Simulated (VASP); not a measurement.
# GaCo (Cmcm) in VASP: single point with r2SCAN

Aim: the single point of GaCo with r2SCAN.

All numbers are computed with VASP 6.6.1; they aren't measurements. Logs are shortened: lines on timing, memory, paths and dates and some standing lists are left out, and cuts for length are marked.

## Step 1: The cell of the first run

Symmetry: Cmcm, No. 63, orthorhombic system. Conventional cell: a = 2.728 Å, b = 9.001 Å, c = 3.949 Å, α = 90.00°, β = 90.00°, γ = 90.00°. Co (site symmetry m2m) has 7 Ga at 2.34 to 2.55 Å and 6 Co at 2.73 to 3.04 Å within 3.1 Å. Within 3.1 Å of Ga (site symmetry m2m) lie 7 Co at 2.34 to 2.55 Å and 4 Ga at 2.60 to 2.73 Å.

## Step 2: Single point, r2SCAN

The input, POSCAR:

```
GaCo
1.0
    2.7275223223      0.0000000000      0.0000000000
    1.3637611611     -4.5004573209      0.0000000000
    0.0000000000      0.0000000000     -3.9486072901
Co Ga
2 2
Direct
    0.1462370989      0.7075258022      0.7500000000
    0.8537629011      0.2924741978      0.2500000000
    0.4063104667      0.1873790667      0.7500000000
    0.5936895333      0.8126209333      0.2500000000
```

The input, INCAR.step1:

```
SYSTEM = GaCo
ALGO = Normal
EDIFF = 1E-4
ENCUT = 520
GGA = PE
ISMEAR = -1
LASPH = .True.
LCHARG = .False.
LREAL = .False.
LWAVE = .True.
NBANDS = 30
NELM = 100
PREC = Accurate
SIGMA = 0.1
```

The input, INCAR.step2:

```
SYSTEM = GaCo
ALGO = Normal
EDIFF = 1E-6
ENCUT = 520
ISIF = 2
ISMEAR = -1
ISTART = 1
LASPH = .True.
LCHARG = .False.
LMIXTAU = .True.
LREAL = .False.
LWAVE = .False.
METAGGA = R2SCAN
NBANDS = 30
NELM = 100
PREC = Accurate
SIGMA = 0.1
```

The input, KPOINTS:

```
k-points
0
Gamma
  5 5 5
  0 0 0
```

Potentials or basis: VASP PAW PBE potentials, release 64 (Co, Ga_d).

Run with:

```
> cat potpaw_PBE.64/Co/POTCAR potpaw_PBE.64/Ga_d/POTCAR > POTCAR
> cp INCAR.step1 INCAR
> mpirun -np 1 vasp_std > vasp.out
> cp INCAR.step2 INCAR
> mpirun -np 1 vasp_std > vasp.out
```

OUTCAR:

```text
SYSTEM = GaCo
   EDIFF = 1E-6
   ENCUT = 520
   ISIF = 2
   ISMEAR = -1
   ISTART = 1
   LASPH = .True.
   LREAL = .False.
   METAGGA = R2SCAN
   NELM = 100
   PREC = Accurate

 ion  position               nearest neighbor table
   1  0.146  0.708  0.750-   3 2.34   4 2.45   4 2.45   4 2.45   4 2.45   3 2.55   3 2.55   2 3.04
                             2 3.04   2 3.04   2 3.04
   2  0.854  0.292  0.250-   4 2.34   3 2.45   3 2.45   3 2.45   3 2.45   4 2.55   4 2.55   1 3.04
                             1 3.04   1 3.04   1 3.04
   3  0.406  0.187  0.750-   1 2.34   2 2.45   2 2.45   2 2.45   2 2.45   1 2.55   1 2.55   4 2.60
                             4 2.60
   4  0.594  0.813  0.250-   2 2.34   1 2.45   1 2.45   1 2.45   1 2.45   2 2.55   2 2.55   3 2.60
                             3 2.60

  LATTYP: Found a base centered orthorhombic cell.
 ALAT       =     2.7275223223
 B/A-ratio  =     3.3000333556
 C/A-ratio  =     1.4476901831

  Lattice vectors:

 A1 = (   1.3637611612,   4.5004573209,   0.0000000000)
 A2 = (   1.3637611611,  -4.5004573209,   0.0000000000)
 A3 = (   0.0000000000,   0.0000000000,  -3.9486072901)

Analysis of symmetry for initial positions (statically):
=====================================================================
 Subroutine PRICEL returns:
 Original cell was already a primitive cell.

 Routine SETGRP: Setting up the symmetry group for a
 base centered orthorhombic supercell.

 Subroutine GETGRP returns: Found  8 space group operations
 (whereof  4 operations were pure point group operations)
 out of a pool of  8 trial point group operations.

The static configuration has the point symmetry C_2h.
 The point group associated with its full space group is D_2h.

Analysis of symmetry for dynamics (positions and initial velocities):
=====================================================================
 Subroutine PRICEL returns:
 Original cell was already a primitive cell.

 Routine SETGRP: Setting up the symmetry group for a
 base centered orthorhombic supercell.

 Subroutine GETGRP returns: Found  8 space group operations
 (whereof  4 operations were pure point group operations)
 out of a pool of  8 trial point group operations.

The dynamic configuration has the point symmetry C_2h.
 The point group associated with its full space group is D_2h.

 Subroutine INISYM returns: Found  8 space group operations
 (whereof  4 operations are pure point group operations),
 and found     1 'primitive' translations

----------------------------------------------------------------------------------------

                                     Primitive cell

  volume of cell :      48.4695

  direct lattice vectors                    reciprocal lattice vectors
     2.727522322  0.000000000  0.000000000     0.366633113  0.111099820  0.000000000
     1.363761161 -4.500457321  0.000000000     0.000000000 -0.222199641  0.000000000
     0.000000000  0.000000000 -3.948607290     0.000000000  0.000000000 -0.253253850

  length of vectors
     2.727522322  4.702548309  3.948607290     0.383096606  0.222199641  0.253253850

  position of ions in fractional coordinates (direct lattice)
     0.146237099  0.707525802  0.750000000
     0.853762901  0.292474198  0.250000000
     0.406310467  0.187379067  0.750000000
     0.593689533  0.812620933  0.250000000

  ion indices of the primitive-cell ions
   primitive index   ion index
                 1           1
                 2           2
                 3           3
                 4           4

----------------------------------------------------------------------------------------

 KPOINTS: k-points

Automatic generation of k-mesh.
 Grid dimensions read from file:
 generate k-points for:    5    5    5

 Generating k-lattice:

  Cartesian coordinates                     Fractional coordinates (reciprocal lattice)
     0.073326623  0.022219964  0.000000000     0.200000000  0.000000000  0.000000000
     0.000000000 -0.044439928  0.000000000     0.000000000  0.200000000  0.000000000
     0.000000000  0.000000000 -0.050650770     0.000000000  0.000000000  0.200000000

  Length of vectors
     0.076619321  0.044439928  0.050650770

  Shift w.r.t. Gamma in fractional coordinates (k-lattice)
     0.000000000  0.000000000  0.000000000

 Subroutine IBZKPT returns following result:
 ===========================================

 Found     27 irreducible k-points:

 Following reciprocal coordinates:
            Coordinates               Weight
  0.000000  0.000000  0.000000      1.000000
  0.200000 -0.000000  0.000000      4.000000
  0.400000  0.000000  0.000000      4.000000
  0.000000  0.200000  0.000000      2.000000
  0.400000  0.200000  0.000000      2.000000
 -0.400000  0.200000  0.000000      4.000000
[... 16 lines left out ...]
  0.400000  0.200000  0.400000      4.000000
 -0.400000  0.200000  0.400000      8.000000
 [... further k-points ...]
   k-points           NKPTS =     27   k-points in BZ     NKDIM =     27   number of bands    NBANDS=     30
   number of dos      NEDOS =    301   number of ions     NIONS =      4
   total plane-waves  NPLWV =  21600
   dimension x,y,z NGX =    20 NGY =   36 NGZ =   30
   dimension x,y,z NGXF=    40 NGYF=   72 NGZF=   60
   ions per type =               2   2
   NGX,Y,Z   is equivalent  to a cutoff of  12.19, 12.73, 12.63 a.u.
   NGXF,Y,Z  is equivalent  to a cutoff of  24.38, 25.45, 25.26 a.u.
 SYSTEM =  GaCo
   PREC   = accura    normal or accurate (medium, high low for compatibility)
   ISTART =      1    job   : 0-new  1-cont  2-samecut
   ICHARG =      0    charge: 1-file 2-atom 10-const
   ISPIN  =      1    spin polarized calculation?
   LNONCOLLINEAR =      F non collinear calculations
   LSORBIT =      F    spin-orbit coupling
   LASPH  =      T    aspherical Exc in radial PAW
   ENCUT  =  520.0 eV  38.22 Ry    6.18 a.u.   5.07  8.74  7.34*2*pi/ulx,y,z
   NELM   =    100;   NELMIN=  2; NELMDL=  0     # of ELM steps
   EDIFF  = 0.1E-05   stopping-criterion for ELM
   LREAL  =      F    real-space projection
   EDIFFG = 0.1E-04   stopping-criterion for IOM
   NSW    =      0    number of steps for IOM
   IBRION =     -1    ionic relax: 0-MD 1-quasi-New 2-CG
   NFREE  =      0    steps in history (QN), initial steepest desc. (CG)
   ISIF   =      2    stress and relaxation
   ISYM   =      2    0-nonsym 1-usesym 2-fastsym
   POTIM  = 0.5000    time-step for ionic-motion
   TEBEG  =    0.0;   TEEND  =   0.0 temperature during run
   PSTRESS=    0.0 pullay stress
   NELECT =      44.0000    total number of electrons
   NUPDOWN=      -1.0000    fix difference up-down
   EMIN   =  10.00;   EMAX   =-10.00  energy-range for DOS
   EFERMI =   0.00;   METHOD = LEGACY
   ISMEAR =    -1;   SIGMA  =   0.10  broadening in eV -4-tet -1-fermi 0-gaus
   EFERMI_NEDOS =   21; number of points for ismear=-14 and -15
   IALGO  =     38    algorithm
   IMIX   =      4    mixing-type and parameters
     AMIX     =   0.40;   BMIX     =  1.00
     AMIX_MAG =   1.60;   BMIX_MAG =  1.00
  volume/ion in A,a.u.               =      12.12        81.77
  Fermi-wavevector in a.u.,A,eV,Ry     =   1.585147  2.995493 34.187218  2.512690
  Thomas-Fermi vector in A             =   2.684656
   LORBIT       =      0    0 simple, 1 ext, 2 COOP (PROOUT), +10 PAW based schemes
   METAGGA = R2SCAN    functional components
   LHFCALC =     F    Hartree Fock is set to
   AEXX    =    0.0000 exact exchange contribution
   IVDW    =     0    specifies the selected vdW correction
   LEPSILON=     F    determine dielectric tensor
   LRPA    =     F    only Hartree local field effects (RPA)
 non-spin polarized calculation
  energy-cutoff  :      520.00
  volume of cell :       48.47
 maximum number of plane-waves:      1324
   NGX = 11   NGY = 17   NGZ = 15

 number of electron      43.9999983 magnetization

 Free energy of the ion-electron system (eV)
  ---------------------------------------------------
  ext. energy  EPLUGINS =         0.00000000
  ---------------------------------------------------
  free energy    TOTEN  =       -49.28430123 eV

  energy without entropy =      -49.17028207  energy(sigma->0) =      -49.22729165

 E-fermi :   9.0897     XC(G=0): -14.3812

 val. band max:        9.0725061617   @ k =  -0.2000   0.2000   0.4000
 cond. band min:       9.1056924684   @ k =  -0.4000   0.2000   0.4000
 fundamental gap:      0.0331863067
 Fermi energy:         9.0896655027

 k-point     1 :       0.0000    0.0000    0.0000
  band No.  band energies     occupation
      1      -6.4164      2.00000
      2      -6.3484      2.00000
      3      -6.3274      2.00000
      4      -6.2685      2.00000
      5      -6.0600      2.00000
      6      -6.0010      2.00000
[... 22 lines left out ...]
     29      19.6373      0.00000
     30      19.7263      0.00000

 k-point     2 :       0.2000   -0.0000    0.0000
  band No.  band energies     occupation
      1      -6.3231      2.00000
      2      -6.2977      2.00000
      3      -6.2868      2.00000
      4      -6.1466      2.00000
      5      -6.1055      2.00000
      6      -6.0958      2.00000
[... 22 lines left out ...]
     29      17.0936      0.00000
     30      20.2244      0.00000

 k-point     3 :       0.4000    0.0000    0.0000
  band No.  band energies     occupation
      1      -6.2975      2.00000
      2      -6.2655      2.00000
      3      -6.2576      2.00000
      4      -6.2472      2.00000
      5      -6.1247      2.00000
      6      -6.0837      2.00000
[... 22 lines left out ...]
     29      17.7240      0.00000
     30      18.1232      0.00000

 k-point     4 :       0.0000    0.2000    0.0000
  band No.  band energies     occupation
      1      -6.4204      2.00000
      2      -6.3304      2.00000
      3      -6.3187      2.00000
      4      -6.2631      2.00000
      5      -6.0631      2.00000
      6      -6.0091      2.00000
[... 22 lines left out ...]
     29      21.1349      0.00000
     30      21.1417      0.00000

 k-point     5 :       0.4000    0.2000    0.0000
  band No.  band energies     occupation
      1      -6.2932      2.00000
      2      -6.2743      2.00000
      3      -6.2611      2.00000
      4      -6.2466      2.00000
      5      -6.1092      2.00000
      6      -6.0918      2.00000
[... 22 lines left out ...]
     29      18.4295      0.00000
     30      18.9652      0.00000
[... 526 lines left out ...]
     29      15.7762      0.00000
     30      17.2069      0.00000

 k-point    22 :       0.0000    0.2000    0.4000
  band No.  band energies     occupation
      1      -6.3733      2.00000
      2      -6.3445      2.00000
      3      -6.2301      2.00000
      4      -6.1117      2.00000
      5      -6.0922      2.00000
      6      -6.0500      2.00000
[... 22 lines left out ...]
     29      22.0484      0.00000
     30      22.9232      0.00000

 k-point    23 :       0.4000    0.2000    0.4000
  band No.  band energies     occupation
      1      -6.3268      2.00000
      2      -6.3006      2.00000
      3      -6.2215      2.00000
      4      -6.1496      2.00000
      5      -6.1227      2.00000
      6      -6.0883      2.00000
[... 22 lines left out ...]
     29      14.9888      0.00000
     30      15.0110      0.00000

 k-point    24 :      -0.4000    0.2000    0.4000
  band No.  band energies     occupation
      1      -6.3267      2.00000
      2      -6.3028      2.00000
      3      -6.2137      2.00000
      4      -6.1543      2.00000
      5      -6.1220      2.00000
      6      -6.0896      2.00000
[... 22 lines left out ...]
     29      17.3821      0.00000
     30      18.4446      0.00000

 [... further k-points ...]
[... 5 lines left out ...]
  --------------------------------------------------------------------------------------
  -------------------------------------------------------------------------------------
  Total        0.0832969     -0.0110797     -0.0014949     -0.0000000      0.0000000      0.0000000
  in kB        2.7534073     -0.3662441     -0.0494148     -0.0000000      0.0000000      0.0000000
  external PRESSURE =       0.7792495 kB  Pullay stress =       0.0000000 kB

 VOLUME and BASIS-vectors are now :
 -----------------------------------------------------------------------------
  energy-cutoff  :      520.00
  volume of cell :       48.47
      direct lattice vectors                 reciprocal lattice vectors
     2.727522322  0.000000000  0.000000000     0.366633113  0.111099820  0.000000000
     1.363761161 -4.500457321  0.000000000     0.000000000 -0.222199641  0.000000000
     0.000000000  0.000000000 -3.948607290     0.000000000  0.000000000 -0.253253850

 POSITION                                       TOTAL-FORCE (eV/Angst)
 -----------------------------------------------------------------------------------
      1.36376     -3.18419     -2.96146        -0.000000     -0.002078      0.000000
      2.72752     -1.31627     -0.98715         0.000000      0.002078      0.000000
      1.36376     -0.84329     -2.96146        -0.000000     -0.039174     -0.000000
      2.72752     -3.65717     -0.98715         0.000000      0.039174      0.000000
 -----------------------------------------------------------------------------------
    total drift:                               -0.000000      0.000000     -0.000000

  FREE ENERGIE OF THE ION-ELECTRON SYSTEM (eV)
  ---------------------------------------------------
  free  energy   TOTEN  =       -49.2843012266 eV

  energy  without entropy=      -49.1702820725  energy(sigma->0) =      -49.22729165
```

Run time: 98 s. Hardware: 1 thread of Intel Xeon Platinum 8488C (Sapphire Rapids), shared host; peak memory 0.18 GiB.

What came out:

```yaml
Free_energy: -49.2843 eV
Pressure: 0.1 GPa
Largest_force: 0.039 eV/Å
Band_gap_on_the_k_mesh: zero (bands 22 and 23 overlap by 1.14 eV)
```

Forces on the atoms (eV/Å):
```
Co   0.000 -0.002  0.000
Co   0.000  0.002  0.000
Ga   0.000 -0.039  0.000
Ga   0.000  0.039  0.000
```

Caveat: the k points lie up to 0.48 Å⁻¹ apart, too coarse for converged energies and pressures of a metal; the PAW data sets were made with another functional, which shifts forces and pressure a little; the run has no spin polarisation. Spin polarisation is off, so any magnetic state and its effect on volume and gap are missing.

The gap in the log of VASP goes by the Fermi energy; the results here count the filled bands.